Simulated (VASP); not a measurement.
# Cr (Fd-3m) in VASP: a series of runs

Cr is run at these levels: revPBE; tasks: single point.

Everything below comes from runs of VASP 6.6.1. Logs are shortened: lines on timing, memory, paths and dates and some standing lists are left out, and cuts for length are marked.

## 1. The cell of the first run

The structure is cubic, space group Fd-3m (No. 227). The conventional cell has a = 4.998 Å, b = 4.998 Å, c = 4.998 Å, α = 90.00°, β = 90.00°, γ = 90.00°. Within 2.9 Å of Cr (site symmetry -43m) lie 4 Cr at 2.16 Å.

This isn't the form of Cr at room conditions, which is bcc.

## 2. Single point, revPBE (15.61 Å³/atom)

File INCAR:

```
SYSTEM = Cr
PREC = Accurate
ENCUT = 500
EDIFF = 1E-6
ISMEAR = -1
SIGMA = 0.1
LREAL = .False.
LASPH = .True.
NELM = 120
ALGO = Normal
ISIF = 2
LWAVE = .False.
LCHARG = .False.
GGA = RE
NBANDS = 19
GGA_COMPAT = .False.
```

File KPOINTS:

```
Automatic mesh
0
Gamma
  12 12 12
  0 0 0
```

File POSCAR:

```
Cr
1.0
    0.0000000000      2.4992012215      2.4992012215
    2.4992012215      0.0000000000      2.4992012215
    2.4992012215      2.4992012215      0.0000000000
Cr
2
Direct
    0.1250000000      0.1250000000      0.1250000000
    0.8750000000      0.8750000000      0.8750000000
```

Potentials or basis: VASP PAW PBE potentials, release 64 (Cr_pv).

Started as:

```console
cat potpaw_PBE.64/Cr_pv/POTCAR > POTCAR
mpirun -np 1 vasp_std > vasp.out
```

OUTCAR:

```text
SYSTEM = Cr
   PREC = Accurate
   ENCUT = 500
   EDIFF = 1E-6
   ISMEAR = -1
   LREAL = .False.
   LASPH = .True.
   NELM = 120
   ISIF = 2
   GGA = RE

 ion  position               nearest neighbor table
   1  0.125  0.125  0.125-   2 2.16   2 2.16   2 2.16   2 2.16
   2  0.875  0.875  0.875-   1 2.16   1 2.16   1 2.16   1 2.16

  LATTYP: Found a face centered cubic cell.
 ALAT       =     4.9984024430

  Lattice vectors:

 A1 = (   0.0000000000,   2.4992012215,   2.4992012215)
 A2 = (   2.4992012215,   0.0000000000,   2.4992012215)
 A3 = (   2.4992012215,   2.4992012215,   0.0000000000)

Analysis of symmetry for initial positions (statically):
=====================================================================
 Subroutine PRICEL returns:
 Original cell was already a primitive cell.

 Routine SETGRP: Setting up the symmetry group for a
 face centered cubic supercell.

 Subroutine GETGRP returns: Found 48 space group operations
 (whereof 12 operations were pure point group operations)
 out of a pool of 48 trial point group operations.

The static configuration has the point symmetry D_3d.
 The point group associated with its full space group is O_h .

Analysis of symmetry for dynamics (positions and initial velocities):
=====================================================================
 Subroutine PRICEL returns:
 Original cell was already a primitive cell.

 Routine SETGRP: Setting up the symmetry group for a
 face centered cubic supercell.

 Subroutine GETGRP returns: Found 48 space group operations
 (whereof 12 operations were pure point group operations)
 out of a pool of 48 trial point group operations.

The dynamic configuration has the point symmetry D_3d.
 The point group associated with its full space group is O_h .

 Subroutine INISYM returns: Found 48 space group operations
 (whereof 12 operations are pure point group operations),
 and found     1 'primitive' translations

----------------------------------------------------------------------------------------

                                     Primitive cell

  volume of cell :      31.2201

  direct lattice vectors                    reciprocal lattice vectors
     0.000000000  2.499201221  2.499201221    -0.200063923  0.200063923  0.200063923
     2.499201221  0.000000000  2.499201221     0.200063923 -0.200063923  0.200063923
     2.499201221  2.499201221  0.000000000     0.200063923  0.200063923 -0.200063923

  length of vectors
     3.534404263  3.534404263  3.534404263     0.346520879  0.346520879  0.346520879

  position of ions in fractional coordinates (direct lattice)
     0.125000000  0.125000000  0.125000000
     0.875000000  0.875000000  0.875000000

  ion indices of the primitive-cell ions
   primitive index   ion index
                 1           1
                 2           2

----------------------------------------------------------------------------------------

 KPOINTS: Automatic mesh

Automatic generation of k-mesh.
 Grid dimensions read from file:
 generate k-points for:   12   12   12

 Generating k-lattice:

  Cartesian coordinates                     Fractional coordinates (reciprocal lattice)
    -0.016671994  0.016671994  0.016671994     0.083333333  0.000000000  0.000000000
     0.016671994 -0.016671994  0.016671994     0.000000000  0.083333333  0.000000000
     0.016671994  0.016671994 -0.016671994     0.000000000  0.000000000  0.083333333

  Length of vectors
     0.028876740  0.028876740  0.028876740

  Shift w.r.t. Gamma in fractional coordinates (k-lattice)
     0.000000000  0.000000000  0.000000000

 Subroutine IBZKPT returns following result:
 ===========================================

 Found     72 irreducible k-points:

 Following reciprocal coordinates:
            Coordinates               Weight
  0.000000  0.000000  0.000000      1.000000
  0.083333  0.000000  0.000000      8.000000
  0.166667  0.000000  0.000000      8.000000
  0.250000  0.000000  0.000000      8.000000
  0.333333  0.000000  0.000000      8.000000
  0.416667  0.000000  0.000000      8.000000
[... 16 lines left out ...]
  0.500000  0.166667  0.000000     24.000000
 -0.416667  0.166667  0.000000     24.000000
 [... further k-points ...]
   k-points           NKPTS =     72   k-points in BZ     NKDIM =     72   number of bands    NBANDS=     19
   number of dos      NEDOS =    301   number of ions     NIONS =      2
   total plane-waves  NPLWV =  21952
   dimension x,y,z NGX =    28 NGY =   28 NGZ =   28
   dimension x,y,z NGXF=    56 NGYF=   56 NGZF=   56
   ions per type =               2
   NGX,Y,Z   is equivalent  to a cutoff of  13.17, 13.17, 13.17 a.u.
   NGXF,Y,Z  is equivalent  to a cutoff of  26.34, 26.34, 26.34 a.u.
 SYSTEM =  Cr
   PREC   = accura    normal or accurate (medium, high low for compatibility)
   ISTART =      0    job   : 0-new  1-cont  2-samecut
   ICHARG =      2    charge: 1-file 2-atom 10-const
   ISPIN  =      1    spin polarized calculation?
   LNONCOLLINEAR =      F non collinear calculations
   LSORBIT =      F    spin-orbit coupling
   LASPH  =      T    aspherical Exc in radial PAW
   ENCUT  =  500.0 eV  36.75 Ry    6.06 a.u.   6.44  6.44  6.44*2*pi/ulx,y,z
   NELM   =    120;   NELMIN=  2; NELMDL= -5     # of ELM steps
   EDIFF  = 0.1E-05   stopping-criterion for ELM
   LREAL  =      F    real-space projection
   EDIFFG = 0.1E-04   stopping-criterion for IOM
   NSW    =      0    number of steps for IOM
   IBRION =     -1    ionic relax: 0-MD 1-quasi-New 2-CG
   NFREE  =      0    steps in history (QN), initial steepest desc. (CG)
   ISIF   =      2    stress and relaxation
   ISYM   =      2    0-nonsym 1-usesym 2-fastsym
   POTIM  = 0.5000    time-step for ionic-motion
   TEBEG  =    0.0;   TEEND  =   0.0 temperature during run
   PSTRESS=    0.0 pullay stress
   NELECT =      24.0000    total number of electrons
   NUPDOWN=      -1.0000    fix difference up-down
   EMIN   =  10.00;   EMAX   =-10.00  energy-range for DOS
   EFERMI =   0.00;   METHOD = LEGACY
   ISMEAR =    -1;   SIGMA  =   0.10  broadening in eV -4-tet -1-fermi 0-gaus
   EFERMI_NEDOS =   21; number of points for ismear=-14 and -15
   IALGO  =     38    algorithm
   IMIX   =      4    mixing-type and parameters
     AMIX     =   0.40;   BMIX     =  1.00
     AMIX_MAG =   1.60;   BMIX_MAG =  1.00
  volume/ion in A,a.u.               =      15.61       105.34
  Fermi-wavevector in a.u.,A,eV,Ry     =   1.499687  2.833998 30.600343  2.249062
  Thomas-Fermi vector in A             =   2.611285
   LORBIT       =      0    0 simple, 1 ext, 2 COOP (PROOUT), +10 PAW based schemes
   GGA     = RE    functional components
   LHFCALC =     F    Hartree Fock is set to
   AEXX    =    0.0000 exact exchange contribution
   IVDW    =     0    specifies the selected vdW correction
   LEPSILON=     F    determine dielectric tensor
   LRPA    =     F    only Hartree local field effects (RPA)
 non-spin polarized calculation
  energy-cutoff  :      500.00
  volume of cell :       31.22
 maximum number of plane-waves:       821
 NGX is ok and might be reduce to    28

 number of electron      24.0000006 magnetization

 Free energy of the ion-electron system (eV)
  ---------------------------------------------------
  ext. energy  EPLUGINS =         0.00000000
  ---------------------------------------------------
  free energy    TOTEN  =       -13.93373165 eV

  energy without entropy =      -13.80746799  energy(sigma->0) =      -13.87059982

 E-fermi :   6.9788     XC(G=0): -11.5322

 val. band max:        6.9782177542   @ k =  -0.4167   0.5000   0.0833
 cond. band min:       6.9837680513   @ k =  -0.4167   0.0833   0.0000
 fundamental gap:      0.0055502971
 Fermi energy:         6.9788099027

 k-point     1 :       0.0000    0.0000    0.0000
  band No.  band energies     occupation
      1     -35.7816      2.00000
      2     -35.7816      2.00000
      3     -35.7816      2.00000
      4     -34.8557      2.00000
      5     -34.8557      2.00000
      6     -34.8557      2.00000
[... 11 lines left out ...]
     18      15.4518      0.00000
     19      15.4537      0.00000

 k-point     2 :       0.0833    0.0000    0.0000
  band No.  band energies     occupation
      1     -35.7901      2.00000
      2     -35.7901      2.00000
      3     -35.7823      2.00000
      4     -34.8568      2.00000
      5     -34.8469      2.00000
      6     -34.8469      2.00000
[... 11 lines left out ...]
     18      15.4517      0.00000
     19      15.4536      0.00000

 k-point     3 :       0.1667    0.0000    0.0000
  band No.  band energies     occupation
      1     -35.8127      2.00000
      2     -35.8127      2.00000
      3     -35.7843      2.00000
      4     -34.8596      2.00000
      5     -34.8238      2.00000
      6     -34.8238      2.00000
[... 11 lines left out ...]
     18      15.4512      0.00000
     19      15.4534      0.00000

 k-point     4 :       0.2500    0.0000    0.0000
  band No.  band energies     occupation
      1     -35.8419      2.00000
      2     -35.8419      2.00000
      3     -35.7879      2.00000
      4     -34.8624      2.00000
      5     -34.7940      2.00000
      6     -34.7940      2.00000
[... 11 lines left out ...]
     18      15.1500      0.00000
     19      15.4620      0.00000

 k-point     5 :       0.3333    0.0000    0.0000
  band No.  band energies     occupation
      1     -35.8695      2.00000
      2     -35.8695      2.00000
      3     -35.7923      2.00000
      4     -34.8643      2.00000
      5     -34.7658      2.00000
      6     -34.7658      2.00000
[... 11 lines left out ...]
     18      13.2964      0.00000
     19      15.4547      0.00000
[... 334 lines left out ...]
      2     -35.9050      2.00000
      3     -35.6752      2.00000
      4     -34.9770      2.00000
      5     -34.7302      2.00000
      6     -34.7225      2.00000
[... 11 lines left out ...]
     18      14.4657      0.00000
     19      15.4560      0.00000

 k-point    22 :       0.4167    0.1667    0.0000
  band No.  band energies     occupation
      1     -35.9522      2.00000
      2     -35.9225      2.00000
      3     -35.6594      2.00000
      4     -34.9939      2.00000
      5     -34.7122      2.00000
      6     -34.6909      2.00000
[... 11 lines left out ...]
     18      12.6971      0.00000
     19      15.4541      0.00000

 k-point    23 :       0.5000    0.1667    0.0000
  band No.  band energies     occupation
      1     -35.9776      2.00000
      2     -35.9269      2.00000
      3     -35.6527      2.00000
      4     -35.0005      2.00000
      5     -34.7074      2.00000
      6     -34.6682      2.00000
[... 11 lines left out ...]
     18      11.4413      0.00000
     19      15.4540      0.00000

 k-point    24 :      -0.4167    0.1667    0.0000
  band No.  band energies     occupation
      1     -35.9871      2.00000
      2     -35.9174      2.00000
      3     -35.6583      2.00000
      4     -34.9941      2.00000
      5     -34.7169      2.00000
      6     -34.6598      2.00000
[... 11 lines left out ...]
     18      11.2848      0.00000
     19      15.4479      0.00000

 [... further k-points ...]

------------------------ aborting loop because EDIFF is reached ----------------------------------------

  FORCE on cell =-STRESS in cart. coord.  units (eV):
  Direction    XX          YY          ZZ          XY          YZ          ZX
  --------------------------------------------------------------------------------------
  -------------------------------------------------------------------------------------
  Total        1.8860132      1.8860132      1.8860132      0.0000000     -0.0000000     -0.0000000
  in kB       96.7880297     96.7880297     96.7880297      0.0000000     -0.0000000     -0.0000000
  external PRESSURE =      96.7880297 kB  Pullay stress =       0.0000000 kB

 VOLUME and BASIS-vectors are now :
 -----------------------------------------------------------------------------
  energy-cutoff  :      500.00
  volume of cell :       31.22
      direct lattice vectors                 reciprocal lattice vectors
     0.000000000  2.499201221  2.499201221    -0.200063923  0.200063923  0.200063923
     2.499201221  0.000000000  2.499201221     0.200063923 -0.200063923  0.200063923
     2.499201221  2.499201221  0.000000000     0.200063923  0.200063923 -0.200063923

 POSITION                                       TOTAL-FORCE (eV/Angst)
 -----------------------------------------------------------------------------------
      0.62480      0.62480      0.62480        -0.000000      0.000000      0.000000
      4.37360      4.37360      4.37360         0.000000     -0.000000     -0.000000
 -----------------------------------------------------------------------------------
    total drift:                                0.000000     -0.000000     -0.000000

  FREE ENERGIE OF THE ION-ELECTRON SYSTEM (eV)
  ---------------------------------------------------
  free  energy   TOTEN  =       -13.9337316548 eV

  energy  without entropy=      -13.8074679885  energy(sigma->0) =      -13.87059982
```

Run time: 58 s. Hardware: 1 thread of Intel Xeon 8481C, shared host; peak memory 0.17 GiB.

What came out:

- Free energy: -13.9337 eV
- Pressure: 9.7 GPa
- Band gap on the k mesh: zero (bands 12 and 13 overlap by 0.56 eV)

Caveat: the cell stands under pressure; the PAW data sets were made with another functional, which shifts forces and pressure a little; the run has no spin polarisation.

## 3. Single point, revPBE (14.93 Å³/atom)

This run uses another cell than the first one, of 14.93 Å³/atom.

File INCAR:

```
PREC     = Accurate       # precision mode
ENCUT    = 500            # plane-wave cutoff, eV
EDIFF    = 1E-6           # SCF threshold, eV
ISMEAR   = -1             # smearing method
SIGMA    = 0.1            # smearing width, eV
LREAL    = F              # projectors in reciprocal space
LASPH    = T              # aspherical terms in the spheres
NELM     = 120            # most SCF steps
ALGO     = Normal         # electronic algorithm
ISIF     = 2              # what is computed and relaxed
LWAVE    = F              # write WAVECAR
LCHARG   = F              # write CHGCAR
GGA      = RE             # functional
NBANDS   = 19             # bands
GGA_COMPAT= F
```

File KPOINTS:

```
regular mesh
0
Gamma
  12 12 12
```

File POSCAR:

```
Cr
1.0
    0.0000000000      2.4624429228      2.4624429228
    2.4624429228      0.0000000000      2.4624429228
    2.4624429228      2.4624429228      0.0000000000
Cr
2
Direct
    0.1250000000      0.1250000000      0.1250000000
    0.8750000000      0.8750000000      0.8750000000
```

Potentials or basis: VASP PAW PBE potentials, release 64 (Cr_pv).

Started as:

```console
cat potpaw_PBE.64/Cr_pv/POTCAR > POTCAR
mpirun -np 1 vasp_std > vasp.out
```

Run time: 60 s. Hardware: 1 thread of Intel Xeon (Emerald Rapids), shared host; peak memory 0.17 GiB.

Results (log left out):

* Free energy: -13.8236 eV
* Pressure: 16.2 GPa
* Band gap on the k mesh: zero (bands 12 and 13 overlap by 0.63 eV)

Levels at points of the mesh, in eV from the Fermi level:
```tsv
k point	band 9	band 10	band 11	band 12	band 13	band 14	band 15	band 16
(0.00, 0.00, 0.00)	-1.84	-1.21	-1.21	-1.21	1.16	1.16	1.16	3.49
(0.50, 0.00, 0.00)	-1.74	-1.74	-1.27	-1.27	0.07	2.01	2.01	3.07
(0.50, 0.50, 0.00)	-1.18	-1.18	0.10	0.10	0.75	0.75	3.32	3.32
```

Caveat: the cell stands under pressure; the PAW data sets were made with another functional, which shifts forces and pressure a little; the run has no spin polarisation. Spin polarisation is off, so any magnetic state and its effect on volume and gap are missing.

## 4. Single point, revPBE (16.97 Å³/atom)

This run uses another cell than the first one, of 16.97 Å³/atom.

File INCAR:

```
ALGO = Normal
EDIFF = 1E-6
ENCUT = 500
GGA = RE
GGA_COMPAT = F
ISIF = 2
ISMEAR = -1
LASPH = T
LCHARG = F
LREAL = F
LWAVE = F
NBANDS = 19
NELM = 120
PREC = Accurate
SIGMA = 0.1
```

File KPOINTS:

```
k-points
0
Gamma
  12 12 12
```

File POSCAR:

```
Cr
1.0
    0.0000000000      2.5696380157      2.5696380157
    2.5696380157      0.0000000000      2.5696380157
    2.5696380157      2.5696380157      0.0000000000
Cr
2
Direct
    0.1250000000      0.1250000000      0.1250000000
    0.8750000000      0.8750000000      0.8750000000
```

Started as:

```console
cat potpaw_PBE.64/Cr_pv/POTCAR > POTCAR
mpirun -np 1 vasp_std > vasp.out
```

It took 85 s on 1 thread of Intel Xeon 8481C, shared host; peak memory 0.17 GiB.

It converged, with:

```yaml
Free_energy: -14.0135 eV
Pressure: 0.0 GPa
Band_gap_on_the_k_mesh: zero (bands 12 and 13 overlap by 0.48 eV)
```

Levels at points of the mesh, in eV from the Fermi level:
```csv
k point,band 8,band 9,band 10,band 11,band 12,band 13,band 14,band 15,band 16,band 17
"(0.00, 0.00, 0.00)",-1.43,-1.43,-1.02,-1.02,-1.02,1.06,1.06,1.06,3.05,3.05
"(0.50, 0.00, 0.00)",-1.82,-1.34,-1.34,-1.03,-1.03,-0.06,1.78,1.78,2.70,2.70
"(0.50, 0.50, 0.00)",-2.46,-0.94,-0.94,-0.13,-0.13,0.77,0.77,2.91,2.91,3.99
```

Caveat: the PAW data sets were made with another functional, which shifts forces and pressure a little; the run has no spin polarisation. Spin polarisation is off, so any magnetic state and its effect on volume and gap are missing.

## 5. The runs side by side

```tsv
cell	gap on the mesh (eV)	pressure (GPa)
a = 3.534 Å, angles 60.0°, 2 atoms	none	9.7
a = 3.482 Å, angles 60.0°, 2 atoms	none	16.2
a = 3.634 Å, angles 60.0°, 2 atoms	none	0.0
```

Alike in all rows: task single point; level revPBE; potentials or basis VASP PAW PBE potentials, release 64 (Cr_pv); no spin polarisation; k mesh 12 × 12 × 12; cutoff (eV) 500; smearing fermi-dirac 0.1 eV.

Caveats: the PAW data sets were made with another functional, which shifts forces and pressure a little; the run has no spin polarisation; the cell stands under pressure (at least some runs).

Total energies depend on the potentials used, so only differences within one code and one set of settings carry meaning.
